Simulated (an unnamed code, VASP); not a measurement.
## One calculation of CdI2, two programs

```
CELL_PARAMETERS angstrom
4.27729 0.00000 0.00000
-2.13864 3.70424 0.00000
0.00000 0.00000 29.24000
ATOMIC_POSITIONS crystal
I 0.33333 0.66667 0.25818
I 0.66667 0.33333 0.37633
Cd 0.00000 0.00000 0.31741
```

Alike in both runs: task single point; functional revPBE; dispersion D3(BJ); k mesh 12 × 12 × 1; occupations gaussian, width 0.04 eV; no spin polarisation.

|  | VASP | unnamed code |
| --- | --- | --- |
| version | VASP 6.6.1 | unnamed code |
| potentials or method | VASP PAW PBE potentials, release 64 (I, Cd) | scalar-relativistic, plane waves, PAW |
| plane-wave cutoff (eV) | 400 | 420 |
| valence electrons in the cell | 26 | 54 |

|  | VASP | unnamed code | unnamed code less VASP |
| --- | --- | --- | --- |
| gap on the k mesh at the Fermi level (eV) | 2.54 | 2.55 | +0.006 |
| least direct gap on the mesh (eV) | 2.74 | 2.74 | +0.005 |
| rms of the force components (eV/Å) | 0.027 | 0.020 | -0.0075 |

VASP's potentials were made for PBE, not for revPBE. VASP's potentials hold 26 valence electrons a cell and the unnamed code's 54, so a difference there can come from the potentials and not from the codes. The unnamed code's warnings: xc potential rough in thin density.

Spin-orbit coupling is off throughout.

How long it took:

|  | VASP | unnamed code |
| --- | --- | --- |
| wall time | not given | 16 s |
| run on | 1 core | 2 threads |
| processor | Intel Xeon Platinum 8259CL (Skylake/Cascade Lake) | Arm Neoverse V2 |
| launch command | `mpirun -np 1 vasp_std > vasp.out` | `dft run input.yaml --threads 2 --pin off --max-ram 5120MiB --backend cpu --events-out ev --progress --plain --runs-dir out` |

Each run was timed once on a shared host, so it is rough. A time includes anything else that the run computed. The unnamed code was a development build. These times show the scale of the cost.
